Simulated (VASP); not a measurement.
**TbC4: relaxation of cell and atoms with PBE**

TbC4:

```
CELL_PARAMETERS angstrom
4.94221 0.00000 0.00000
-2.47110 4.28008 0.00000
0.00000 0.00000 4.41773
ATOMIC_POSITIONS crystal
Tb 0.00000 0.00000 0.50000
C 0.33333 0.66667 0.65648
C 0.33333 0.66667 0.34352
C 0.66667 0.33333 0.34352
C 0.66667 0.33333 0.65648
```

The cell was generated, and may not be a known phase.

* Program: VASP 6.6.1
* Task: relaxation of cell and atoms
* Functional: PBE
* Potentials or basis: VASP PAW PBE potentials, release 64 (Tb_3, C), 4f in core
* Cutoff: 600 eV
* k mesh: 6 × 6 × 4
* Occupations: gaussian, width 0.1 eV
* Spin: no spin polarisation
* Dipole correction: no
* Further INCAR settings: ALGO = Normal; EDIFF = 1e-07; IBRION = 2; EDIFFG = -0.04; NSW = 90; ISIF = 3

* Relaxed volume: 21.33 Å³/atom
* Relaxed cell: a = 4.639 Å, b = 4.639 Å, c = 5.724 Å, α = 90.00°, β = 90.00°, γ = 120.00°
* Space group after relaxing (to 0.1 Å): P6/mmm (No. 191)
* Pressure after relaxing: 0.2 GPa
* Largest force after relaxing: 0.014 eV/Å
* Band gap on the k mesh: zero (an odd number of electrons rules out a gap without spin polarisation)

Forces on the atoms (eV/Å):
```
Tb   0.000  0.000  0.000
C    0.000  0.000  0.014
C    0.000  0.000 -0.014
C    0.000  0.000 -0.014
C    0.000  0.000  0.014
```

Stress tensor (GPa, compression positive):
```
 0.27  0.00  0.00
 0.00  0.27  0.00
 0.00  0.00 -0.02
```

Final structure:
```
Tb C
1.0
     4.63908    0.00000    0.00000
    -2.31954    4.01756    0.00000
     0.00000    0.00000    5.72355
Tb C
1 4
Direct
  0.00000 0.00000 0.50000
  0.33333 0.66667 0.61034
  0.33333 0.66667 0.38966
  0.66667 0.33333 0.38966
  0.66667 0.33333 0.61034
```

Levels at points of the mesh, in eV from the Fermi level:
```csv
k point,band 8,band 9,band 10,band 11,band 12,band 13,band 14,band 15,band 16
"(0.00, 0.00, 0.00)",-4.63,-2.59,-2.15,-0.68,-0.68,0.24,2.13,2.13,2.77
"(0.50, 0.00, 0.00)",-3.90,-3.46,-2.14,-1.21,-0.60,-0.35,0.93,2.23,4.14
"(0.00, 0.00, 0.50)",-4.63,-2.23,-2.15,-0.67,-0.67,0.37,2.05,2.05,3.45
"(0.50, 0.00, 0.50)",-3.88,-3.59,-1.97,-1.21,-0.39,-0.21,0.82,2.90,3.24
```

It took 9.1 min on 1 thread of Intel(R) Xeon(R) 6975P-C (Granite Rapids), with other jobs on the host, peak memory 0.26 GiB.

Caveat: a cell axis changed by over 15 % at a fixed basis, so the end point is rough; spin-orbit coupling is left out, which moves the levels of the heavy elements; the 4f electrons are frozen in the core, so they carry no moment and show no levels; an odd number of electrons without spin polarisation forces a metal; a magnetic or distorted state may lie lower. Spin polarisation is off, so any magnetic state and its effect on volume and gap are missing.
